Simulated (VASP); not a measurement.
# Au (R3m) in VASP: further runs

Au is run at these levels: PBEsol; tasks: single point.

All numbers are computed with VASP 6.6.1; they aren't measurements. Logs are shortened: lines on timing, memory, paths and dates and some standing lists are left out, and cuts for length are marked.

## Step 1: The cell of the first run

Symmetry: R3m, No. 160, trigonal system. The conventional cell has a = 9.375 Å, b = 9.375 Å, c = 5.741 Å, α = 90.00°, β = 90.00°, γ = 120.00°. Au (site symmetry 3m) has 14 Au at 2.56 to 3.51 Å within 3.6 Å. Within 3.4 Å of Au (site symmetry 3m) lie 14 Au at 2.56 to 3.31 Å. Within 3.7 Å of Au (site symmetry m) lie 14 Au at 2.78 to 3.31 Å. Within 3.8 Å of Au (site symmetry m) lie 14 Au at 2.87 to 3.51 Å.

## Step 2: Single point, PBEsol (atom 1 (Au) moved +0.315 Å towards its neighbour atom 2 (Au) at 2.870 Å)

Contents of INCAR:

```
SYSTEM = Au
  PREC = Accurate
  ENCUT = 520
  EDIFF = 1E-6
  ISMEAR = 0
  SIGMA = 0.15
  LREAL = .False.
  LASPH = .True.
  NELM = 80
  ALGO = Fast
  ISIF = 2
  LWAVE = .False.
  LCHARG = .False.
  GGA = PS
  NBANDS = 54
```

Contents of KPOINTS:

```
Automatic mesh
0
Gamma
  10 10 10
  0 0 0
```

Contents of POSCAR:

```
Au
1.0
   -3.3145380000      3.3145380000     -3.3145380000
    3.3145380000     -3.3145380000     -3.3145380000
   -3.3145380000     -3.3145380000      3.3145380000
Au
8
Direct
    0.5000000000      0.5000000000      0.4451310153
    0.5000000000      0.5000000000      0.0000000000
    0.0000000000      0.5000000000      0.5000000000
    0.0000000000      0.5000000000      0.0000000000
    0.5000000000      0.0000000000      0.5000000000
    0.5000000000      0.0000000000      0.0000000000
    0.0000000000      0.0000000000      0.5000000000
    0.0000000000      0.0000000000      0.0000000000
```

Potentials or basis: VASP PAW PBE potentials, release 64 (Au).

Launch:

```sh
$ cat potpaw_PBE.64/Au/POTCAR > POTCAR
$ mpirun -np 1 vasp_std > vasp.out
```

OUTCAR:

```text
SYSTEM = Au
   PREC = Accurate
   ENCUT = 520
   EDIFF = 1E-6
   ISMEAR = 0
   LREAL = .False.
   LASPH = .True.
   NELM = 80
   ISIF = 2
   GGA = PS

 ion  position               nearest neighbor table
   1  0.500  0.500  0.445-   2 2.56   3 2.78   5 2.78   8 2.78   5 2.99   3 2.99   8 2.99   7 3.14
                             4 3.14   6 3.14   2 3.19   4 3.51   7 3.51   6 3.51
   2  0.500  0.500  0.000-   1 2.56   4 2.87   6 2.87   7 2.87   6 2.87   4 2.87   7 2.87   1 3.19
                             5 3.31   5 3.31   8 3.31   3 3.31   8 3.31   3 3.31
   3  0.000  0.500  0.500-   1 2.78   6 2.87   7 2.87   4 2.87   7 2.87   4 2.87   6 2.87   1 2.99
                             5 3.31   8 3.31   8 3.31   2 3.31   5 3.31   2 3.31
   4  0.000  0.500  0.000-   2 2.87   3 2.87   5 2.87   8 2.87   3 2.87   8 2.87   2 2.87   5 2.87
                             1 3.14   7 3.31   7 3.31   6 3.31   6 3.31   1 3.51
   5  0.500  0.000  0.500-   1 2.78   6 2.87   7 2.87   6 2.87   4 2.87   7 2.87   4 2.87   1 2.99
                             2 3.31   2 3.31   8 3.31   8 3.31   3 3.31   3 3.31
   6  0.500  0.000  0.000-   2 2.87   3 2.87   5 2.87   8 2.87   5 2.87   2 2.87   8 2.87   3 2.87
                             1 3.14   7 3.31   7 3.31   4 3.31   4 3.31   1 3.51
   7  0.000  0.000  0.500-   2 2.87   3 2.87   5 2.87   8 2.87   8 2.87   3 2.87   5 2.87   2 2.87
                             1 3.14   6 3.31   6 3.31   4 3.31   4 3.31   1 3.51
   8  0.000  0.000  0.000-   1 2.78   4 2.87   6 2.87   7 2.87   7 2.87   4 2.87   6 2.87   1 2.99
                             3 3.31   3 3.31   2 3.31   5 3.31   2 3.31   5 3.31

  LATTYP: Found a body centered cubic cell.
 ALAT       =     6.6290760000

  Lattice vectors:

 A1 = (  -3.3145380000,   3.3145380000,  -3.3145380000)
 A2 = (   3.3145380000,  -3.3145380000,  -3.3145380000)
 A3 = (  -3.3145380000,  -3.3145380000,   3.3145380000)

Analysis of symmetry for initial positions (statically):
=====================================================================
 Subroutine PRICEL returns:
 Original cell was already a primitive cell.

 Routine SETGRP: Setting up the symmetry group for a
 body centered cubic supercell.

 Subroutine GETGRP returns: Found  6 space group operations
 (whereof  2 operations were pure point group operations)
 out of a pool of 48 trial point group operations.

The static configuration has the point symmetry C_1h.
 The point group associated with its full space group is C_3v.

Analysis of symmetry for dynamics (positions and initial velocities):
[... 132 lines left out ...]
   POTIM  = 0.5000    time-step for ionic-motion
   TEBEG  =    0.0;   TEEND  =   0.0 temperature during run
   PSTRESS=    0.0 pullay stress
   NELECT =      88.0000    total number of electrons
   NUPDOWN=      -1.0000    fix difference up-down
   EMIN   =  10.00;   EMAX   =-10.00  energy-range for DOS
   EFERMI =   0.00;   METHOD = LEGACY
   ISMEAR =     0;   SIGMA  =   0.15  broadening in eV -4-tet -1-fermi 0-gaus
   EFERMI_NEDOS =   21; number of points for ismear=-14 and -15
   IALGO  =     68    algorithm
   IMIX   =      4    mixing-type and parameters
     AMIX     =   0.40;   BMIX     =  1.00
     AMIX_MAG =   1.60;   BMIX_MAG =  1.00
  volume/ion in A,a.u.               =      18.21       122.87
  Fermi-wavevector in a.u.,A,eV,Ry     =   1.383968  2.615320 26.060157  1.915367
  Thomas-Fermi vector in A             =   2.508516
   LORBIT       =      0    0 simple, 1 ext, 2 COOP (PROOUT), +10 PAW based schemes
   GGA     = PS    functional components
   LHFCALC =     F    Hartree Fock is set to
   AEXX    =    0.0000 exact exchange contribution
   IVDW    =     0    specifies the selected vdW correction
   LEPSILON=     F    determine dielectric tensor
   LRPA    =     F    only Hartree local field effects (RPA)
 non-spin polarized calculation
 RMM-DIIS sequential band-by-band and
 Gauss-broadening in eV      SIGMA  =   0.15
  energy-cutoff  :      520.00
  volume of cell :      145.66
 maximum number of plane-waves:      3961
 NGX is ok and might be reduce to    48

 number of electron      87.9999987 magnetization

 Free energy of the ion-electron system (eV)
  ---------------------------------------------------
  ext. energy  EPLUGINS =         0.00000000
  ---------------------------------------------------
  free energy    TOTEN  =       -30.64442598 eV

  energy without entropy =      -30.62037850  energy(sigma->0) =      -30.63240224

 E-fermi :   8.2436     XC(G=0): -12.4892

 val. band max:        8.2366884867   @ k =   0.1000   0.0000   0.0000
 cond. band min:       8.3092893949   @ k =   0.0000   0.0000   0.2000
 fundamental gap:      0.0726009081
 Fermi energy:         8.2436036091

 k-point     1 :       0.0000    0.0000    0.0000
  band No.  band energies     occupation
      1      -1.0321      2.00000
      2       1.4665      2.00000
      3       1.4888      2.00000
      4       1.4888      2.00000
      5       1.5181      2.00000
      6       1.5181      2.00000
[... 1357 lines left out ...]
     53      14.6771      0.00000
     54      15.6289      0.00000

 [... further k-points ...]

------------------------ aborting loop because EDIFF is reached ----------------------------------------

  FORCE on cell =-STRESS in cart. coord.  units (eV):
  Direction    XX          YY          ZZ          XY          YZ          ZX
  --------------------------------------------------------------------------------------
  -------------------------------------------------------------------------------------
  Total       -7.1031055     -7.1031055     -7.1031055      0.8491983     -0.8491983     -0.8491983
  in kB      -78.1321636    -78.1321636    -78.1321636      9.3409422     -9.3409422     -9.3409422
  external PRESSURE =     -78.1321636 kB  Pullay stress =       0.0000000 kB

 VOLUME and BASIS-vectors are now :
 -----------------------------------------------------------------------------
  energy-cutoff  :      520.00
  volume of cell :      145.66
      direct lattice vectors                 reciprocal lattice vectors
    -3.314538000  3.314538000 -3.314538000    -0.150850586  0.000000000 -0.150850586
     3.314538000 -3.314538000 -3.314538000     0.000000000 -0.150850586 -0.150850586
    -3.314538000 -3.314538000  3.314538000    -0.150850586 -0.150850586  0.000000000

 POSITION                                       TOTAL-FORCE (eV/Angst)
 -----------------------------------------------------------------------------------
     -1.47540     -1.47540     -1.83913        -1.243405     -1.243405      1.243405
      0.00000      0.00000     -3.31454         1.085863      1.085863     -1.085863
      0.00000     -3.31454      0.00000        -0.301663      0.195812     -0.195812
      1.65727     -1.65727     -1.65727         0.116929     -0.024674      0.024674
     -3.31454      0.00000      0.00000         0.195812     -0.301663     -0.195812
     -1.65727      1.65727     -1.65727        -0.024674      0.116929      0.024674
     -1.65727     -1.65727      1.65727        -0.024674     -0.024674     -0.116929
      0.00000      0.00000      0.00000         0.195812      0.195812      0.301663
 -----------------------------------------------------------------------------------
    total drift:                               -0.000002     -0.000002      0.000002

  FREE ENERGIE OF THE ION-ELECTRON SYSTEM (eV)
  ---------------------------------------------------
  free  energy   TOTEN  =       -30.6444259816 eV

  energy  without entropy=      -30.6203784963  energy(sigma->0) =      -30.63240224
```

OSZICAR:

```text
N       E                     dE             d eps       ncg     rms          rms(c)
DAV:   1     0.597045596154E+03    0.59705E+03   -0.45246E+04 12536   0.158E+03
DAV:   2    -0.126142350804E+02   -0.60966E+03   -0.58302E+03 13370   0.350E+02
DAV:   3    -0.331793556211E+02   -0.20565E+02   -0.20142E+02 13868   0.603E+01
DAV:   4    -0.334124384879E+02   -0.23308E+00   -0.23260E+00 13358   0.652E+00
DAV:   5    -0.334147009516E+02   -0.22625E-02   -0.22623E-02 13522   0.691E-01    0.223E+01
RMM:   6    -0.307866846761E+02    0.26280E+01   -0.67148E+00 12528   0.120E+01    0.142E+01
RMM:   7    -0.306647803769E+02    0.12190E+00   -0.11186E+00 12597   0.430E+00    0.725E+00
RMM:   8    -0.306494964183E+02    0.15284E-01   -0.19276E-01 12627   0.212E+00    0.190E+00
RMM:   9    -0.306440091577E+02    0.54873E-02   -0.30359E-02 12985   0.760E-01    0.149E-01
RMM:  10    -0.306445173960E+02   -0.50824E-03   -0.49570E-03 13238   0.212E-01    0.221E-01
RMM:  11    -0.306444249088E+02    0.92487E-04   -0.11449E-03 13219   0.159E-01    0.327E-02
RMM:  12    -0.306444229766E+02    0.19322E-05   -0.11160E-04 13476   0.445E-02    0.224E-02
RMM:  13    -0.306444263918E+02   -0.34152E-05   -0.24786E-05 13452   0.159E-02    0.961E-03
RMM:  14    -0.306444259816E+02    0.41023E-06   -0.29912E-06  8154   0.689E-03
   1 F= -.30644426E+02 E0= -.30632402E+02  d E =-.240475E-01
```

It took 9.9 min on 1 thread of Intel Xeon 6975P-C (Granite Rapids), shared host; peak memory 0.75 GiB.

Results:

| Item | Value |
| --- | --- |
| Free energy | -30.6444 eV |
| Pressure | -7.8 GPa |
| Largest force | 2.154 eV/Å |
| Band gap on the k mesh | zero (bands 44 and 45 overlap by 2.05 eV) |

Forces in eV/Å, atoms in the order of the input:
```
Au  -1.243 -1.243  1.243
Au   1.086  1.086 -1.086
Au  -0.302  0.196 -0.196
Au   0.117 -0.025  0.025
Au   0.196 -0.302 -0.196
Au  -0.025  0.117  0.025
Au  -0.025 -0.025 -0.117
Au   0.196  0.196  0.302
```

Caveat: the cell differs from its parent crystal (atom 1 (Au) moved +0.315 Å towards its neighbour atom 2 (Au) at 2.870 Å); the cell stands under tension; the PAW data sets were made with another functional, which shifts forces and pressure a little; spin-orbit coupling is left out, which moves the levels of the heavy elements.

## Step 3: Single point, PBEsol (atom 1 (Au) moved +0.225 Å towards its neighbour atom 2 (Au) at 2.870 Å)

Contents of INCAR:

```
SYSTEM = Au
  PREC = Accurate
  ENCUT = 520
  EDIFF = 1E-7
  ISMEAR = 0
  SIGMA = 0.15
  LREAL = .FALSE.
  LASPH = .TRUE.
  NELM = 100
  ALGO = Fast
  ISIF = 2
  LWAVE = .FALSE.
  LCHARG = .TRUE.
  GGA = PS
  LELF = .TRUE.
  LVHAR = .TRUE.
  NBANDS = 54
```

Contents of KPOINTS:

```
Automatic mesh
0
G
  10 10 10
  0 0 0
```

POSCAR, as its differences from that of step 2:

```diff
@@ -8,3 +8,3 @@
 Direct
-    0.5000000000      0.5000000000      0.4451310153
+    0.5000000000      0.5000000000      0.4608078681
     0.5000000000      0.5000000000      0.0000000000
```

Potentials or basis: VASP PAW PBE potentials, release 64 (Au).

Launch:

```sh
$ cat potpaw_PBE.64/Au/POTCAR > POTCAR
$ mpirun -np 1 vasp_std > vasp.out
```

OUTCAR:

```text
SYSTEM = Au
   PREC = Accurate
   ENCUT = 520
   EDIFF = 1E-7
   ISMEAR = 0
   LREAL = .FALSE.
   LASPH = .TRUE.
   NELM = 100
   ISIF = 2
   GGA = PS

 ion  position               nearest neighbor table
   1  0.500  0.500  0.461-   2 2.65   3 2.80   5 2.80   8 2.80   5 2.95   3 2.95   8 2.95   2 3.10
                             7 3.19   4 3.19   6 3.19   7 3.45   6 3.45   4 3.45
   2  0.500  0.500  0.000-   1 2.65   4 2.87   6 2.87   7 2.87   6 2.87   4 2.87   7 2.87   1 3.10
                             5 3.31   5 3.31   8 3.31   3 3.31   8 3.31   3 3.31
   3  0.000  0.500  0.500-   1 2.80   6 2.87   7 2.87   4 2.87   7 2.87   4 2.87   6 2.87   1 2.95
[... 1594 lines left out ...]
  Total       -7.9647141     -7.9647141     -7.9647141      0.4005359     -0.4005359     -0.4005359
  in kB      -87.6096151    -87.6096151    -87.6096151      4.4057820     -4.4057820     -4.4057820
  external PRESSURE =     -87.6096151 kB  Pullay stress =       0.0000000 kB

 VOLUME and BASIS-vectors are now :
 -----------------------------------------------------------------------------
  energy-cutoff  :      520.00
  volume of cell :      145.66
      direct lattice vectors                 reciprocal lattice vectors
    -3.314538000  3.314538000 -3.314538000    -0.150850586  0.000000000 -0.150850586
     3.314538000 -3.314538000 -3.314538000     0.000000000 -0.150850586 -0.150850586
    -3.314538000 -3.314538000  3.314538000    -0.150850586 -0.150850586  0.000000000

 POSITION                                       TOTAL-FORCE (eV/Angst)
 -----------------------------------------------------------------------------------
     -1.52737     -1.52737     -1.78717        -0.770104     -0.770104      0.770104
      0.00000      0.00000     -3.31454         0.645816      0.645816     -0.645816
      0.00000     -3.31454      0.00000        -0.214814      0.146317     -0.146317
      1.65727     -1.65727     -1.65727         0.080944     -0.017238      0.017238
     -3.31454      0.00000      0.00000         0.146317     -0.214814     -0.146317
     -1.65727      1.65727     -1.65727        -0.017238      0.080944      0.017238
     -1.65727     -1.65727      1.65727        -0.017238     -0.017238     -0.080944
      0.00000      0.00000      0.00000         0.146317      0.146317      0.214814
 -----------------------------------------------------------------------------------
    total drift:                               -0.000026     -0.000026      0.000026

  FREE ENERGIE OF THE ION-ELECTRON SYSTEM (eV)
  ---------------------------------------------------
  free  energy   TOTEN  =       -30.7993651009 eV

  energy  without entropy=      -30.7769559834  energy(sigma->0) =      -30.78816054
```

stdout:

```text
POSCAR found type information on POSCAR Au
 POSCAR found :  1 types and       8 ions
 scaLAPACK will be used
 -----------------------------------------------------------------------------
|                                                                             |
|                                                                             |
|     You enforced a specific xc type in the INCAR file but a different       |
|     I HOPE YOU KNOW WHAT YOU ARE DOING!                                     |
|                                                                             |
 -----------------------------------------------------------------------------

 LDA part: xc-table for (Slater+PW92), standard interpolation
 POSCAR, INCAR and KPOINTS ok, starting setup
 FFT: planning ... GRIDC
 FFT: planning ... GRID_SOFT
 FFT: planning ... GRID
 WAVECAR not read
 entering main loop
```

Run time: 14 min. Hardware: 1 thread of Intel Xeon 6975P-C (Granite Rapids), shared host; peak memory 0.74 GiB.

What came out:

| Property | Result |
| --- | --- |
| Free energy | -30.7994 eV |
| Pressure | -8.8 GPa |
| Largest force | 1.334 eV/Å |
| Band gap on the k mesh | zero (bands 44 and 45 overlap by 2.13 eV) |

Forces on the atoms (eV/Å):
```
Au  -0.770 -0.770  0.770
Au   0.646  0.646 -0.646
Au  -0.215  0.146 -0.146
Au   0.081 -0.017  0.017
Au   0.146 -0.215 -0.146
Au  -0.017  0.081  0.017
Au  -0.017 -0.017 -0.081
Au   0.146  0.146  0.215
```

Stress tensor (GPa, compression positive):
```
-8.76  0.44 -0.44
 0.44 -8.76 -0.44
-0.44 -0.44 -8.76
```

Caveat: the cell differs from its parent crystal (atom 1 (Au) moved +0.225 Å towards its neighbour atom 2 (Au) at 2.870 Å); the cell stands under tension; the PAW data sets were made with another functional, which shifts forces and pressure a little; spin-orbit coupling is left out, which moves the levels of the heavy elements.

(Part 1 of 2 ends here.)

The gap in the log of VASP goes by the Fermi energy; the results here count the filled bands.